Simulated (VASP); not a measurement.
# BP (F-43m) in VASP: further runs, part 2 of 2

VASP 6.6.1.

**3. Dielectric tensor, PBE**

INCAR

```
  PREC = Accurate
  ENCUT = 520
  EDIFF = 1E-8
  ISMEAR = 0
  SIGMA = 0.01
  LREAL = F
  LASPH = T
  NELM = 100
  ALGO = Normal
  ISIF = 2
  LWAVE = F
  LCHARG = F
  GGA = PE
  LEPSILON = T
```

KPOINTS

```
regular mesh
0
Gamma
  10 10 10
```

POSCAR

```
BP
1.0
    0.0000000000      2.2690000000      2.2690000000
    2.2690000000      0.0000000000      2.2690000000
    2.2690000000      2.2690000000      0.0000000000
P B
1 1
Direct
    0.7500000000      0.7500000000      0.7500000000
    0.0000000000      0.0000000000      0.0000000000
```

Potentials or basis: VASP PAW PBE potentials, release 64 (P, B).

Run with:

```sh
$ cat potpaw_PBE.64/P/POTCAR potpaw_PBE.64/B/POTCAR > POTCAR
$ mpirun -np 1 vasp_std > vasp.out
```

OUTCAR:

```text
PREC = Accurate
   ENCUT = 520
   EDIFF = 1E-8
   ISMEAR = 0
   LREAL = F
   LASPH = T
   NELM = 100
   ISIF = 2
   GGA = PE
   LEPSILON = T

 ion  position               nearest neighbor table
   1  0.750  0.750  0.750-   2 1.97   2 1.97   2 1.97   2 1.97
   2  0.000  0.000  0.000-   1 1.97   1 1.97   1 1.97   1 1.97

  LATTYP: Found a face centered cubic cell.
 ALAT       =     4.5380000000

  Lattice vectors:

 A1 = (   0.0000000000,   2.2690000000,   2.2690000000)
 A2 = (   2.2690000000,   0.0000000000,   2.2690000000)
 A3 = (   2.2690000000,   2.2690000000,   0.0000000000)

Analysis of symmetry for initial positions (statically):
=====================================================================
 Subroutine PRICEL returns:
 Original cell was already a primitive cell.

 Routine SETGRP: Setting up the symmetry group for a
 face centered cubic supercell.

 Subroutine GETGRP returns: Found 24 space group operations
 (whereof 24 operations were pure point group operations)
 out of a pool of 48 trial point group operations.

The static configuration has the point symmetry T_d .

Analysis of symmetry for dynamics (positions and initial velocities):
=====================================================================
 Subroutine PRICEL returns:
 Original cell was already a primitive cell.

 Routine SETGRP: Setting up the symmetry group for a
 face centered cubic supercell.

 Subroutine GETGRP returns: Found 24 space group operations
 (whereof 24 operations were pure point group operations)
 out of a pool of 48 trial point group operations.

The dynamic configuration has the point symmetry T_d .

 Subroutine INISYM returns: Found 24 space group operations
 (whereof 24 operations are pure point group operations),
 and found     1 'primitive' translations

----------------------------------------------------------------------------------------

                                     Primitive cell

  volume of cell :      23.3633

  direct lattice vectors                    reciprocal lattice vectors
     0.000000000  2.269000000  2.269000000    -0.220361393  0.220361393  0.220361393
     2.269000000  0.000000000  2.269000000     0.220361393 -0.220361393  0.220361393
     2.269000000  2.269000000  0.000000000     0.220361393  0.220361393 -0.220361393

  length of vectors
     3.208850573  3.208850573  3.208850573     0.381677128  0.381677128  0.381677128

  position of ions in fractional coordinates (direct lattice)
     0.750000000  0.750000000  0.750000000
     0.000000000  0.000000000  0.000000000

  ion indices of the primitive-cell ions
   primitive index   ion index
                 1           1
                 2           2

[... 128 lines left out ...]
      7      10.8335      0.00000
      8      14.8071      0.00000
[... 243 lines left out ...]
 k-point    24 :       0.4000    0.3000    0.0000
  band No.  band energies     occupation
      1      -5.0880      2.00000
      2       1.2727      2.00000
      3       3.3844      2.00000
      4       3.9175      2.00000
      5       9.2444      0.00000
      6      11.0561      0.00000
      7      16.9122      0.00000
      8      16.9205      0.00000

 [... further k-points ...]

  FORCE on cell =-STRESS in cart. coord.  units (eV):
  Direction    XX          YY          ZZ          XY          YZ          ZX
  --------------------------------------------------------------------------------------
  -------------------------------------------------------------------------------------
  Total        0.1311124      0.1311124      0.1311124     -0.0000000     -0.0000000     -0.0000000
  in kB        8.9912698      8.9912698      8.9912698     -0.0000000     -0.0000000     -0.0000000
  external PRESSURE =       8.9912698 kB  Pullay stress =       0.0000000 kB

 VOLUME and BASIS-vectors are now :
 -----------------------------------------------------------------------------
  energy-cutoff  :      520.00
  volume of cell :       23.36
      direct lattice vectors                 reciprocal lattice vectors
     0.000000000  2.269000000  2.269000000    -0.220361393  0.220361393  0.220361393
     2.269000000  0.000000000  2.269000000     0.220361393 -0.220361393  0.220361393
     2.269000000  2.269000000  0.000000000     0.220361393  0.220361393 -0.220361393

 POSITION                                       TOTAL-FORCE (eV/Angst)
 -----------------------------------------------------------------------------------
      3.40350      3.40350      3.40350         0.000000      0.000000      0.000000
      0.00000      0.00000      0.00000        -0.000000     -0.000000     -0.000000
 -----------------------------------------------------------------------------------
    total drift:                               -0.000000     -0.000000     -0.000000

  FREE ENERGIE OF THE ION-ELECTRON SYSTEM (eV)
  ---------------------------------------------------
  free  energy   TOTEN  =       -12.9304808790 eV

  energy  without entropy=      -12.9304808790  energy(sigma->0) =      -12.93048088

 HEAD OF MICROSCOPIC STATIC DIELECTRIC TENSOR (INDEPENDENT PARTICLE, excluding Hartree and local field effects)
 ------------------------------------------------------
           9.616501    -0.000000    -0.000000
           0.000000     9.616501    -0.000000
          -0.000000     0.000000     9.616501
 ------------------------------------------------------

 Free energy of the ion-electron system (eV)
  ---------------------------------------------------
  ---------------------------------------------------
  free energy    TOTEN  =        -0.57141234 eV

  energy without entropy =       -0.57141234

------------------------ aborting loop because EDIFF is reached ----------------------------------------

--------------------------------------- Ionic step        2  -------------------------------------------

------------------------ aborting loop because EDIFF is reached ----------------------------------------

--------------------------------------- Ionic step        3  -------------------------------------------

 Free energy of the ion-electron system (eV)
  ---------------------------------------------------
  ---------------------------------------------------
  free energy    TOTEN  =        -0.57141256 eV

  energy without entropy =       -0.57141256

------------------------ aborting loop because EDIFF is reached ----------------------------------------

 PIEZOELECTRIC TENSOR FIELD DIRECTION 3  (e Angst)
 -----------------------------------------------------------------------------
    -0.00059 -0.16096  0.00000           ( -0.00000 -0.07699  0.00000)
    -0.16096 -0.00059  0.00000           ( -0.07699 -0.00000  0.00000)
     0.00000  0.00000  0.00007           (  0.00000  0.00000 -0.00000)

 PIEZOELECTRIC TENSOR FIELD DIRECTION 3  (C/m^2)
 -----------------------------------------------------------------------------
    -0.00040 -0.11038  0.00000
    -0.11038 -0.00040  0.00000
     0.00000  0.00000  0.00005

 MACROSCOPIC STATIC DIELECTRIC TENSOR (including local field effects in DFT)
 ------------------------------------------------------
           9.270919     0.000000     0.000000
          -0.000000     9.270919     0.000000
          -0.000000     0.000000     9.270919
 ------------------------------------------------------

 PIEZOELECTRIC TENSOR (including local field effects)  for field in x, y, z        (e  Angst)
          XX          YY          ZZ          XY          YZ          ZX
  --------------------------------------------------------------------------------
  x     0.00000    -0.00000    -0.00000     0.00000    -0.15680     0.00000
  y     0.00000    -0.00000     0.00000     0.00000     0.00000    -0.15680
  z     0.00000    -0.00000     0.00000    -0.15680     0.00000     0.00000

 PIEZOELECTRIC TENSOR (including local field effects)  for field in x, y, z        (C/m^2)
          XX          YY          ZZ          XY          YZ          ZX
  --------------------------------------------------------------------------------
  x     0.00000    -0.00000    -0.00000     0.00000    -0.10753     0.00000
  y     0.00000    -0.00000     0.00000     0.00000     0.00000    -0.10753
  z     0.00000    -0.00000     0.00000    -0.10753     0.00000     0.00000

 BORN EFFECTIVE CHARGES (including local field effects) (in |e|, cummulative output)
 ---------------------------------------------------------------------------------
 ion    1
    1     0.49426     0.00000     0.00000
    2     0.00000     0.49426     0.00000
    3     0.00000     0.00000     0.49426
 ion    2
    1    -0.49426    -0.00000    -0.00000
    2     0.00000    -0.49426     0.00000
    3     0.00000     0.00000    -0.49426
```

OSZICAR:

```text
N       E                     dE             d eps       ncg     rms          rms(c)
DAV:   1     0.105736102336E+02    0.10574E+02   -0.41223E+03   760   0.900E+02
DAV:   2    -0.133860407828E+02   -0.23960E+02   -0.23137E+02  1232   0.113E+02
[... 12 lines left out ...]
RMM:   5    -0.571032850707E+00   -0.66211E-02   -0.29149E-04  4424   0.141E-01    0.180E-02
RMM:   6    -0.571191407668E+00   -0.15856E-03   -0.46317E-06  4656   0.186E-02    0.944E-03
RMM:   7    -0.571391577099E+00   -0.20017E-03   -0.21193E-06  4535   0.121E-02    0.619E-04
RMM:   8    -0.571410355694E+00   -0.18779E-04   -0.13662E-07  4833   0.998E-04    0.297E-04
RMM:   9    -0.571411683254E+00   -0.13276E-05   -0.14556E-08  4663   0.704E-04    0.121E-04
RMM:  10    -0.571412639886E+00   -0.95663E-06    0.95189E-09  3756   0.775E-05    0.236E-05
RMM:  11    -0.571412560122E+00    0.79764E-07   -0.59700E-09  3021   0.727E-05    0.230E-06
```

It took 45 s on 1 thread of Intel Xeon 6975P-C (Granite Rapids), shared host; peak memory 0.2 GiB.

Results:

- Band gap on the k mesh: 1.24 eV (least direct gap 3.40 eV)
- Electronic dielectric tensor (diagonal): 9.27
- Born charges (mean of the diagonal): P +0.49; B -0.49 e

Electronic dielectric tensor:
```
9.27 0.00 0.00
0.00 9.27 0.00
0.00 0.00 9.27
```

Born effective charge tensors (e):
atom 1, P
```
0.49 0.00 0.00
0.00 0.49 0.00
0.00 0.00 0.49
```
atom 2, B
```
-0.49  0.00  0.00
 0.00 -0.49  0.00
 0.00  0.00 -0.49
```

A k mesh can miss the band edges. As with any semilocal functional, this PBE gap is likely too small.

**4. Elastic constants, PBE**

INCAR

```
  PREC = Accurate
  ENCUT = 600
  EDIFF = 1E-8
  ISMEAR = 0
  SIGMA = 0.01
  LREAL = False
  LASPH = True
  NELM = 100
  ALGO = Normal
  ISIF = 3
  LWAVE = False
  LCHARG = False
  GGA = PE
  NBANDS = 11
  IBRION = 6
  NFREE = 2
  POTIM = 0.015
  NSW = 1
```

KPOINTS

```
Automatic mesh
0
Gamma
  7 7 7
```

POSCAR is that of step 3.

Potentials or basis: VASP PAW PBE potentials, release 64 (P, B).

Run with:

```sh
$ cat potpaw_PBE.64/P/POTCAR potpaw_PBE.64/B/POTCAR > POTCAR
$ mpirun -np 1 vasp_std > vasp.out
```

OUTCAR:

```text
PREC = Accurate
   ENCUT = 600
   EDIFF = 1E-8
   ISMEAR = 0
   LREAL = False
   LASPH = True
   NELM = 100
   ISIF = 3
   GGA = PE
   IBRION = 6
   NFREE = 2
   POTIM = 0.015
   NSW = 1

 ion  position               nearest neighbor table
   1  0.750  0.750  0.750-   2 1.97   2 1.97   2 1.97   2 1.97
   2  0.000  0.000  0.000-   1 1.97   1 1.97   1 1.97   1 1.97

[... 781 lines left out ...]
      3.403500  3.403500  3.403500     0.000000    0.000000   -0.508651
      0.000000  0.000000  0.000000     0.000000    0.000000    0.860973
[... 21 lines left out ...]
   6 f/i=    0.000089 THz     0.000560 2PiTHz    0.002975 cm-1     0.000369 meV
             X         Y         Z           dx          dy          dz
      3.403500  3.403500  3.403500     0.023507    0.845048   -0.163143
      0.000000  0.000000  0.000000     0.013887    0.499243   -0.096382

--------------------------------------------------------------------------------------------------------

 ELASTIC MODULI CONTR FROM IONIC RELAXATION (kBar)
 Direction    XX          YY          ZZ          XY          YZ          ZX
 --------------------------------------------------------------------------------
 XX          -0.0000      0.0000     -0.0000      0.0000      0.0000     -0.0000
 YY           0.0000     -0.0000      0.0000     -0.0000      0.0000      0.0000
 ZZ          -0.0000      0.0000     -0.0000      0.0000     -0.0000     -0.0000
 XY           0.0000     -0.0000      0.0000   -187.9611      0.0000      0.0000
 YZ           0.0000      0.0000     -0.0000      0.0000   -187.9611      0.0000
 ZX          -0.0000      0.0000     -0.0000      0.0000      0.0000   -187.9611
 --------------------------------------------------------------------------------

 TOTAL ELASTIC MODULI (kBar)
 Direction    XX          YY          ZZ          XY          YZ          ZX
 --------------------------------------------------------------------------------
 XX        3429.7378    757.3885    757.3885     -0.0000      0.0000      0.0000
 YY         757.3885   3429.7378    757.3885     -0.0000      0.0000      0.0000
 ZZ         757.3885    757.3885   3429.7378      0.0000     -0.0000      0.0000
 XY          -0.0000     -0.0000      0.0000   1873.2781      0.0000      0.0000
 YZ           0.0000      0.0000     -0.0000      0.0000   1873.2781      0.0000
 ZX           0.0000      0.0000      0.0000      0.0000      0.0000   1873.2781
 --------------------------------------------------------------------------------
```

OSZICAR:

```text
N       E                     dE             d eps       ncg     rms          rms(c)
DAV:   1     0.122097282810E+02    0.12210E+02   -0.43417E+03   440   0.736E+02
DAV:   2    -0.129422413338E+02   -0.25152E+02   -0.23888E+02   594   0.117E+02
DAV:   3    -0.136337745258E+02   -0.69153E+00   -0.68971E+00   574   0.175E+01
[... 189 lines left out ...]
DAV:   3    -0.129241932355E+02    0.27276E-03   -0.76002E-04  1603   0.153E-01    0.189E-02
DAV:   4    -0.129241993697E+02   -0.61342E-05   -0.53896E-05  1714   0.518E-02    0.869E-03
DAV:   5    -0.129242000803E+02   -0.71068E-06   -0.19171E-06  1602   0.951E-03    0.148E-03
DAV:   6    -0.129242000611E+02    0.19239E-07   -0.11321E-07  1729   0.210E-03    0.723E-04
DAV:   7    -0.129242000588E+02    0.22885E-08   -0.72482E-09   981   0.614E-04
  17 F= -.12924200E+02 E0= -.12924200E+02  d E =-.594801E-57
```

Run time: 1.9 min. Hardware: 1 thread of Intel Xeon 6975P-C (Granite Rapids), shared host; peak memory 0.19 GiB.

Results:

| Property | Result |
| --- | --- |
| Elastic constants C11, C12, C44 | 344, 77, 187 GPa |
| Voigt bulk modulus | 166 GPa |
| Highest phonon frequency at Γ, LO-TO splitting left out | 805 cm⁻¹ |

Phonon frequencies in cm⁻¹ (negative: imaginary):
```
              q point        frequencies
(0.000, 0.000, 0.000)  0 0 0 805 805 805
```

Elastic tensor in Voigt notation (GPa, in the Cartesian axes of the cell as first typed):
```
344  77  77   0   0   0
 77 344  77   0   0   0
 77  77 344   0   0   0
  0   0   0 187   0   0
  0   0   0   0 187   0
  0   0   0   0   0 187
```

Clamped-ion elastic tensor (GPa):
```
344  77  77   0   0   0
 77 344  77   0   0   0
 77  77 344   0   0   0
  0   0   0 206   0   0
  0   0   0   0 206   0
  0   0   0   0   0 206
```

On the elastic constants: the cell is under a pressure of 0.95 GPa, the mean of the first three numbers on OUTCAR's first "in kB" line. That line isn't among those quoted here. With IBRION = 6, VASP's tables follow a convention in which the nine constants of the upper-left block (C11, C12, …, C33) lack the cell's pressure, while stability, moduli and sound speeds follow from the slopes of stress against strain, which include it. So 0.95 GPa was added to those nine, and the others, such as C44, are unchanged. That makes C11 344 GPa in place of 343, and the Voigt bulk modulus 166 GPa in place of 165. The table in the OUTCAR excerpt is as VASP printed it.

**5. Elastic constants, PBE**

INCAR

```
SYSTEM = BP
PREC     = Accurate       ! precision mode
ENCUT    = 600            ! plane-wave cutoff, eV
EDIFF    = 1E-8           ! SCF threshold, eV
ISMEAR   = -1             ! smearing method
SIGMA    = 0.05           ! smearing width, eV
LREAL    = .FALSE.        ! projectors in reciprocal space
LASPH    = .TRUE.         ! aspherical terms in the spheres
NELM     = 80             ! most SCF steps
ALGO     = Normal         ! electronic algorithm
ISIF     = 3              ! what is computed and relaxed
LWAVE    = .FALSE.        ! write WAVECAR
LCHARG   = .FALSE.        ! write CHGCAR
GGA      = PE             ! functional
IBRION   = 6              ! ionic algorithm
NFREE    = 2            
POTIM    = 0.015          ! step
NSW      = 1              ! ionic steps
```

KPOINTS

```
Automatic mesh
0
G
  7 7 7
  0 0 0
```

POSCAR is that of step 4.

Run with:

```sh
$ cat potpaw_PBE.64/P/POTCAR potpaw_PBE.64/B/POTCAR > POTCAR
$ mpirun -np 1 vasp_std > vasp.out
```

It took 2.7 min on 1 thread of AMD EPYC 7R13 (Zen 3), shared host; peak memory 0.16 GiB.

Results (log left out):

```yaml
Elastic_constants_C11_C12_C44: 344, 77, 187 GPa
Voigt_bulk_modulus: 166 GPa
Highest_phonon_frequency_at_Γ_LO-TO_splitting_left_out: 805 cm⁻¹
```

Phonon frequencies in cm⁻¹ (negative: imaginary):
```
              q point        frequencies
(0.000, 0.000, 0.000)  0 0 0 805 805 805
```

Elastic tensor in Voigt notation (GPa, in the Cartesian axes of the cell as first typed):
```
344  77  77   0   0   0
 77 344  77   0   0   0
 77  77 344   0   0   0
  0   0   0 187   0   0
  0   0   0   0 187   0
  0   0   0   0   0 187
```

Clamped-ion elastic tensor (GPa):
```
344  77  77   0   0   0
 77 344  77   0   0   0
 77  77 344   0   0   0
  0   0   0 206   0   0
  0   0   0   0 206   0
  0   0   0   0   0 206
```

On the elastic constants: here the cell is under a pressure of 0.95 GPa, so 0.95 GPa was added to the nine constants of the upper-left block (C11, C12, …, C33). That makes C11 344 GPa in place of 343, and the Voigt bulk modulus 166 GPa in place of 165.

**6. The runs side by side**

| task | level | potentials or basis | k mesh | cutoff (eV) | smearing | ions in elastic constants | gap on the mesh (eV) |
| --- | --- | --- | --- | --- | --- | --- | --- |
| dielectric tensor | LDA | VASP PAW LDA potentials, release 64 (P, B) | 10 × 10 × 10 | 520 | gaussian 0.01 eV | - | 1.19 |
| dielectric tensor | PBE | VASP PAW PBE potentials, release 64 (P, B) | 10 × 10 × 10 | 520 | gaussian 0.01 eV | - | 1.24 |
| elastic constants | PBE | VASP PAW PBE potentials, release 64 (P, B) | 7 × 7 × 7 | 600 | gaussian 0.01 eV | relaxed | - |
| elastic constants | PBE | VASP PAW PBE potentials, release 64 (P, B) | 7 × 7 × 7 | 600 | fermi-dirac 0.05 eV | relaxed | - |

Alike in all rows: no spin polarisation; cell as given.

Absolute energies hang on the potentials; compare differences alone.
